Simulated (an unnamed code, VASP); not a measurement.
## Two plane-wave programs on AgPb2

```xyz
6
Lattice="-0.0011 -0.0008 5.8960 3.6139 -3.6140 2.9478 3.6142 3.6132 -2.9491" Properties=species:S:1:pos:R:3 pbc="T T T"
Ag    7.1534    0.0206    1.4593
Ag    0.0588    0.0140    4.5136
Pb    4.7462    1.0820    2.9835
Pb    2.5456    1.1513   -0.0503
Pb    2.4717   -1.1313    2.9708
Pb    4.7373   -1.0297    5.9164
```

Alike in both runs: task single point; functional r2SCAN; k mesh 4 × 4 × 4; occupations fermi-dirac, width 0.0108 eV; no spin polarisation.

```csv
,VASP,unnamed code
version,VASP 6.6.1,unnamed code
potentials or method,"VASP PAW PBE potentials, release 64 (Ag, Pb_d), cutoff 520 eV",PAW plane waves
valence electrons in the cell,78,94
```

```csv
,VASP,unnamed code,unnamed code less VASP
pressure (GPa),1.1,1.1,-0.02
"traceless stress, the component that is largest in VASP (GPa)",-0.79,-0.79,+0.002
rms of the force components (eV/Å),0.245,0.244,-0.0014
```

VASP's potentials were made for PBE, not for r2SCAN. Atom by atom the forces differ by 0.002 eV/Å (rms over components). With one functional, cell and mesh, what is left measures potentials, basis and numerics. VASP's potentials hold 78 valence electrons a cell and the unnamed code's 94, so a difference there can come from the potentials and not from the codes.

Neither program's run includes spin-orbit coupling.
